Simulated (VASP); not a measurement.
Set up this calculation in VASP 6.6.1, as the native input.

- Task: single point
- Functional: PBE
- Potentials or basis: VASP PAW PBE potentials, release 64 (B, P)
- Cutoff: 420 eV
- k mesh: 12 × 12 × 1
- Occupations: gaussian, width 0.04 eV
- Spin: no spin polarisation
- Dipole correction: yes
- Further INCAR settings: ALGO = Normal; EDIFF = 1e-06; NBANDS = 11; NELMDL = -8

The structure of BP lies in POSCAR:

```
BP
1.0
    3.2489531459      0.0000000000      0.0000000000
   -1.6244765729      2.8136759601      0.0000000000
    0.0000000000      0.0000000000     22.8000000000
B P
1 1
Direct
    0.3333333333      0.6666666667      0.3296844128
    0.6666666667      0.3333333333      0.3298519588
```

The input as run:

INCAR

```
ALGO = Normal ; DIPOL = 0.5 0.5 0.330
EDIFF = 1E-6 ; ENCUT = 420
GGA = PE ; GGA_COMPAT = F
IDIPOL = 3 ; ISIF = 2
ISMEAR = 0 ; LASPH = T
LCHARG = F ; LDIPOL = T
LREAL = F ; LWAVE = F
NBANDS = 11 ; NELM = 120
NELMDL = -8 ; PREC = Accurate
SIGMA = 0.04
```

KPOINTS

```
k-points
0
Gamma
  12 12 1
```

Potentials or basis: VASP PAW PBE potentials, release 64 (B, P).

Command:

```bash
$ cat potpaw_PBE.64/B/POTCAR potpaw_PBE.64/P/POTCAR > POTCAR
$ mpirun -np 1 vasp_std > vasp.out
```

It gave:

```
Largest force          : 0.011 eV/Å
Band gap on the k mesh : 0.94 eV
```

Run time: 99 s on 1 thread of Intel(R) Xeon(R) Processor (Emerald Rapids), on a shared host, peak memory 0.28 GiB.
